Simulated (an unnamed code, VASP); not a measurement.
## One calculation of As, two programs

```
CELL_PARAMETERS angstrom
3.13073 -1.80802 -0.10876
3.13073 1.80802 -0.10876
-2.42809 0.00000 5.82828
ATOMIC_POSITIONS crystal
As 0.11598 0.11598 0.37926
As 0.88402 0.88402 0.62074
```

Alike in both runs: functional PBE; k mesh 6 × 6 × 4; occupations gaussian, width 0.1 eV; no spin polarisation.

The unnamed code relaxed the structure, and its values are those at the end. VASP's run is a single point on that final structure, the one shown.

```csv
,VASP,unnamed code
version,VASP 6.6.1,unnamed code
potentials or method,"VASP PAW PBE potentials, release 64 (As_d)","scalar-relativistic, plane waves, PAW"
plane-wave cutoff (eV),510,420
valence electrons in the cell,30,30
```

VASP gave:

```
gap on the k mesh at the Fermi level (eV) : 1.10
least direct gap on the mesh (eV)         : 1.42
pressure (GPa)                            : 0.2
rms of the force components (eV/Å)        : 0.010
```

Question: Estimate the unnamed code's values.

Answer: gap on the k mesh at the Fermi level (eV): 1.11; least direct gap on the mesh (eV): 1.44; pressure (GPa): 0.1; rms of the force components (eV/Å): 0.005.
